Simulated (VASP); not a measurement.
# SrV (Pm-3m) in VASP: relaxation of cell and atoms with PBE

Aim: the relaxation of cell and atoms of SrV with PBE.

Program: VASP 6.6.1. These are calculated values, not measurements. Logs are shortened: lines on timing, memory, paths and dates and some standing lists are left out, and cuts for length are marked.

**1. The cell of the first run**

Symmetry: Pm-3m, No. 221, cubic system. The conventional cell has a = 3.607 Å, b = 3.607 Å, c = 3.607 Å, α = 90.00°, β = 90.00°, γ = 90.00°. Sr (site symmetry m-3m) has 8 V at 3.12 Å and 6 Sr at 3.61 Å within 4.1 Å. V (site symmetry m-3m) has 8 Sr at 3.12 Å and 6 V at 3.61 Å within 4.1 Å.

**2. Relaxation of cell and atoms, PBE, collinear spin, ferromagnetic start**

Contents of INCAR:

```
SYSTEM = SrV
PREC = Accurate
ENCUT = 500
EDIFF = 1E-7
ISMEAR = -1
SIGMA = 0.0174
LREAL = .FALSE.
LASPH = .TRUE.
NELM = 200
ALGO = Normal
ISIF = 3
LWAVE = .FALSE.
LCHARG = .FALSE.
ISPIN = 2
MAGMOM = 0.2 0.2
LORBIT = 11
LMAXMIX = 4
GGA = PE
IBRION = 2
NSW = 60
EDIFFG = -0.01
GGA_COMPAT = .FALSE.
NELMIN = 4
```

Contents of KPOINTS:

```
regular mesh
0
G
  5 5 5
  0 0 0
```

Contents of POSCAR:

```
SrV
1.0
    3.6074950000      0.0000000000      0.0000000000
    0.0000000000      3.6074950000      0.0000000000
    0.0000000000      0.0000000000      3.6074950000
Sr V
1 1
Direct
    0.0000000000      0.0000000000      0.0000000000
    0.5000000000      0.5000000000      0.5000000000
```

Potentials or basis: VASP PAW PBE potentials, release 64 (Sr_sv, V_sv).

The run is started by

```
$ cat potpaw_PBE.64/Sr_sv/POTCAR potpaw_PBE.64/V_sv/POTCAR > POTCAR
$ mpirun -np 1 vasp_std > vasp.out
```

OUTCAR:

```text
SYSTEM = SrV
   PREC = Accurate
   ENCUT = 500
   EDIFF = 1E-7
   ISMEAR = -1
   LREAL = .FALSE.
   LASPH = .TRUE.
   NELM = 200
   ISIF = 3
   ISPIN = 2
   LORBIT = 11
   GGA = PE
   IBRION = 2
   NSW = 60
   EDIFFG = -0.01
   NELMIN = 4

 ion  position               nearest neighbor table
   1  0.000  0.000  0.000-   2 3.12   2 3.12   2 3.12   2 3.12   2 3.12   2 3.12   2 3.12   2 3.12

   2  0.500  0.500  0.500-   1 3.12   1 3.12   1 3.12   1 3.12   1 3.12   1 3.12   1 3.12   1 3.12

  LATTYP: Found a simple cubic cell.
 ALAT       =     3.6074950000

  Lattice vectors:

 A1 = (   3.6074950000,   0.0000000000,   0.0000000000)
 A2 = (   0.0000000000,   3.6074950000,   0.0000000000)
 A3 = (   0.0000000000,   0.0000000000,   3.6074950000)

Analysis of symmetry for initial positions (statically):
=====================================================================
 Subroutine PRICEL returns:
 Original cell was already a primitive cell.

 Routine SETGRP: Setting up the symmetry group for a
 simple cubic supercell.

 Subroutine GETGRP returns: Found 48 space group operations
 (whereof 48 operations were pure point group operations)
 out of a pool of 48 trial point group operations.

The static configuration has the point symmetry O_h .

Analysis of symmetry for dynamics (positions and initial velocities):
=====================================================================
 Subroutine PRICEL returns:
 Original cell was already a primitive cell.

 Routine SETGRP: Setting up the symmetry group for a
 simple cubic supercell.

 Subroutine GETGRP returns: Found 48 space group operations
 (whereof 48 operations were pure point group operations)
 out of a pool of 48 trial point group operations.

The dynamic configuration has the point symmetry O_h .

Analysis of structural, dynamic, and magnetic symmetry:
=====================================================================
 Subroutine PRICEL returns:
 Original cell was already a primitive cell.

 Routine SETGRP: Setting up the symmetry group for a
 simple cubic supercell.

 Subroutine GETGRP returns: Found 48 space group operations
 (whereof 48 operations were pure point group operations)
 out of a pool of 48 trial point group operations.

The overall configuration has the point symmetry O_h .

 Subroutine INISYM returns: Found 48 space group operations
 (whereof 48 operations are pure point group operations),
 and found     1 'primitive' translations

----------------------------------------------------------------------------------------

                                     Primitive cell

  volume of cell :      46.9480

  direct lattice vectors                    reciprocal lattice vectors
     3.607495000  0.000000000  0.000000000     0.277200661  0.000000000  0.000000000
     0.000000000  3.607495000  0.000000000     0.000000000  0.277200661  0.000000000
     0.000000000  0.000000000  3.607495000     0.000000000  0.000000000  0.277200661

  length of vectors
     3.607495000  3.607495000  3.607495000     0.277200661  0.277200661  0.277200661

  position of ions in fractional coordinates (direct lattice)
     0.000000000  0.000000000  0.000000000
     0.500000000  0.500000000  0.500000000

  ion indices of the primitive-cell ions
   primitive index   ion index
                 1           1
                 2           2

----------------------------------------------------------------------------------------

 KPOINTS: regular mesh

Automatic generation of k-mesh.
 Grid dimensions read from file:
 generate k-points for:    5    5    5

 Generating k-lattice:

  Cartesian coordinates                     Fractional coordinates (reciprocal lattice)
     0.055440132  0.000000000  0.000000000     0.200000000  0.000000000  0.000000000
     0.000000000  0.055440132  0.000000000     0.000000000  0.200000000  0.000000000
     0.000000000  0.000000000  0.055440132     0.000000000  0.000000000  0.200000000

  Length of vectors
     0.055440132  0.055440132  0.055440132

  Shift w.r.t. Gamma in fractional coordinates (k-lattice)
     0.000000000  0.000000000  0.000000000

 Subroutine IBZKPT returns following result:
 ===========================================

 Found     10 irreducible k-points:

 Following reciprocal coordinates:
            Coordinates               Weight
  0.000000  0.000000  0.000000      1.000000
  0.200000  0.000000  0.000000      6.000000
  0.400000  0.000000  0.000000      6.000000
  0.200000  0.200000  0.000000     12.000000
  0.400000  0.200000  0.000000     24.000000
  0.400000  0.400000  0.000000     12.000000
  0.200000  0.200000  0.200000      8.000000
  0.400000  0.200000  0.200000     24.000000
  0.400000  0.400000  0.200000     24.000000
  0.400000  0.400000  0.400000      8.000000
   k-points           NKPTS =     10   k-points in BZ     NKDIM =     10   number of bands    NBANDS=     15
   number of dos      NEDOS =    301   number of ions     NIONS =      2
   total plane-waves  NPLWV =  21952
   dimension x,y,z NGX =    28 NGY =   28 NGZ =   28
   dimension x,y,z NGXF=    56 NGYF=   56 NGZF=   56
   ions per type =               1   1
   NGX,Y,Z   is equivalent  to a cutoff of  12.90, 12.90, 12.90 a.u.
   NGXF,Y,Z  is equivalent  to a cutoff of  25.81, 25.81, 25.81 a.u.
 SYSTEM =  SrV
   PREC   = accura    normal or accurate (medium, high low for compatibility)
   ISTART =      0    job   : 0-new  1-cont  2-samecut
   ICHARG =      2    charge: 1-file 2-atom 10-const
   ISPIN  =      2    spin polarized calculation?
   LNONCOLLINEAR =      F non collinear calculations
   LSORBIT =      F    spin-orbit coupling
   LASPH  =      T    aspherical Exc in radial PAW
   ENCUT  =  500.0 eV  36.75 Ry    6.06 a.u.   6.58  6.58  6.58*2*pi/ulx,y,z
   NELM   =    200;   NELMIN=  4; NELMDL= -5     # of ELM steps
   EDIFF  = 0.1E-06   stopping-criterion for ELM
   LREAL  =      F    real-space projection
   EDIFFG = -.1E-01   stopping-criterion for IOM
   NSW    =     60    number of steps for IOM
   IBRION =      2    ionic relax: 0-MD 1-quasi-New 2-CG
   NFREE  =      1    steps in history (QN), initial steepest desc. (CG)
   ISIF   =      3    stress and relaxation
   ISYM   =      2    0-nonsym 1-usesym 2-fastsym
   POTIM  = 0.5000    time-step for ionic-motion
   TEBEG  =    0.0;   TEEND  =   0.0 temperature during run
   PSTRESS=    0.0 pullay stress
   NELECT =      23.0000    total number of electrons
   NUPDOWN=      -1.0000    fix difference up-down
   EMIN   =  10.00;   EMAX   =-10.00  energy-range for DOS
   EFERMI =   0.00;   METHOD = LEGACY
   ISMEAR =    -1;   SIGMA  =   0.02  broadening in eV -4-tet -1-fermi 0-gaus
   EFERMI_NEDOS =   21; number of points for ismear=-14 and -15
   IALGO  =     38    algorithm
   IMIX   =      4    mixing-type and parameters
     AMIX     =   0.40;   BMIX     =  1.00
     AMIX_MAG =   1.60;   BMIX_MAG =  1.00
  volume/ion in A,a.u.               =      23.47       158.41
  Fermi-wavevector in a.u.,A,eV,Ry     =   1.290561  2.438806 22.661135  1.665546
  Thomas-Fermi vector in A             =   2.422385
   LORBIT       =     11    0 simple, 1 ext, 2 COOP (PROOUT), +10 PAW based schemes
   GGA     = PE    functional components
   LHFCALC =     F    Hartree Fock is set to
   AEXX    =    0.0000 exact exchange contribution
   IVDW    =     0    specifies the selected vdW correction
   LEPSILON=     F    determine dielectric tensor
   LRPA    =     F    only Hartree local field effects (RPA)
 conjugate gradient relaxation of ions
 spin polarized calculation
  energy-cutoff  :      500.00
  volume of cell :       46.95
 maximum number of plane-waves:      1213
 NGX is ok and might be reduce to    28

--------------------------------------- Ionic step        1  -------------------------------------------

 number of electron      22.9999997 magnetization       4.0294629

 Free energy of the ion-electron system (eV)
  ---------------------------------------------------
  ext. energy  EPLUGINS =         0.00000000
  ---------------------------------------------------
  free energy    TOTEN  =        -7.99479770 eV

  energy without entropy =       -7.99242584  energy(sigma->0) =       -7.99361177

 E-fermi :   4.9465     XC(G=0): -10.1998

 val. band max:        4.9414250969   @ k =   0.2000   0.2000   0.0000
 cond. band min:       4.9893174641   @ k =   0.4000   0.4000   0.4000
 fundamental gap:      0.0478923673
 Fermi energy:         4.9465266898

 spin component 1

 k-point     1 :       0.0000    0.0000    0.0000
  band No.  band energies     occupation
      1     -59.4851      1.00000
      2     -33.3823      1.00000
      3     -33.3823      1.00000
      4     -33.3823      1.00000
      5     -29.6871      1.00000
      6     -11.6018      1.00000
      7     -11.6018      1.00000
      8     -11.6018      1.00000
      9      -0.3030      1.00000
     10       3.0424      1.00000
     11       3.0425      1.00000
     12       4.8433      0.99735
     13       4.8433      0.99735
     14       4.8434      0.99733
     15       8.3714      0.00000
[... 448 lines left out ...]
  energy  without entropy=       -8.5362778084  energy(sigma->0) =       -8.53749243

--------------------------------------- Ionic step        4  -------------------------------------------

 number of electron      22.9999993 magnetization       4.9537248

 Free energy of the ion-electron system (eV)
  ---------------------------------------------------
  ext. energy  EPLUGINS =         0.00000000
  ---------------------------------------------------
  free energy    TOTEN  =        -8.54102366 eV

  energy without entropy =       -8.53842017  energy(sigma->0) =       -8.53972192

 E-fermi :   3.1295     XC(G=0):  -8.9060

 val. band max:        3.1225204791   @ k =   0.4000   0.0000   0.0000
 cond. band min:       3.1533553300   @ k =   0.4000   0.2000   0.0000
 fundamental gap:      0.0308348510
 Fermi energy:         3.1295081343

 spin component 1

 k-point     1 :       0.0000    0.0000    0.0000
  band No.  band energies     occupation
      1     -61.3849      1.00000
      2     -35.2834      1.00000
      3     -35.2834      1.00000
      4     -35.2834      1.00000
      5     -32.1868      1.00000
      6     -14.1518      1.00000
      7     -14.1518      1.00000
      8     -14.1518      1.00000
      9      -1.7834      1.00000
     10       1.8586      1.00000
     11       1.8586      1.00000
     12       3.0010      0.99938
     13       3.0010      0.99938
     14       3.0010      0.99938
     15       5.8378      0.00000
[... 372 lines left out ...]
  FREE ENERGIE OF THE ION-ELECTRON SYSTEM (eV)
  ---------------------------------------------------
  free  energy   TOTEN  =        -8.5410236608 eV

  energy  without entropy=       -8.5384201724  energy(sigma->0) =       -8.53972192

 reached required accuracy - stopping structural energy minimisation

 total charge

# of ion       s       p       d       tot
------------------------------------------
    1        2.042   5.746   0.228   8.015
    2        2.252   6.041   3.049  11.343
--------------------------------------------------
tot          4.294  11.787   3.278  19.358

 magnetization (x)

# of ion       s       p       d       tot
------------------------------------------
    1        0.011   0.056   0.142   0.210
    2        0.044   0.068   2.986   3.097
--------------------------------------------------
tot          0.055   0.124   3.128   3.307
```

Wall time 2.6 min (1 thread of Intel Xeon 8481C, shared host); peak memory 0.18 GiB.

Results:

```yaml
Free_energy: -8.5410 eV
Relaxed_volume: 31.77 Å³/atom
Relaxed_cell: a = 3.990 Å, b = 3.990 Å, c = 3.990 Å, α = 90.00°, β = 90.00°, γ = 90.00°
Space_group_after_relaxing_to_0.1_Å: Pm-3m (No. 221)
Energy_gained_by_relaxing: 273.1 meV/atom
Ionic_steps: 4
Pressure_after_relaxing: 0.0 GPa
Net_moment: 4.95 μB per cell
Site_moments: Sr +0.21; V +3.10 μB
Valence_electrons_inside_the_program's_atomic_spheres: Sr 8.02; V 11.34
```

Step by step:
```csv
step,energy change (eV),largest force (eV/Å),pressure (GPa),volume (Å³)
1,0.0000,0.0000,12.63,46.95
2,-0.5340,0.0000,1.48,60.68
3,-0.5439,0.0000,-0.57,64.74
4,-0.5462,0.0000,-0.04,63.54
```

Final structure:
```yaml
crystal:
  lattice:
    - [3.99048, 0.00000, 0.00000]
    - [0.00000, 3.99048, 0.00000]
    - [0.00000, 0.00000, 3.99048]
  atoms:
    - { symbol: Sr, position: [0.00000, 0.00000, 0.00000] }
    - { symbol: V, position: [0.50000, 0.50000, 0.50000] }
```

Caveat: the volume moved by over 15 % at a fixed basis, so the end points are rough.
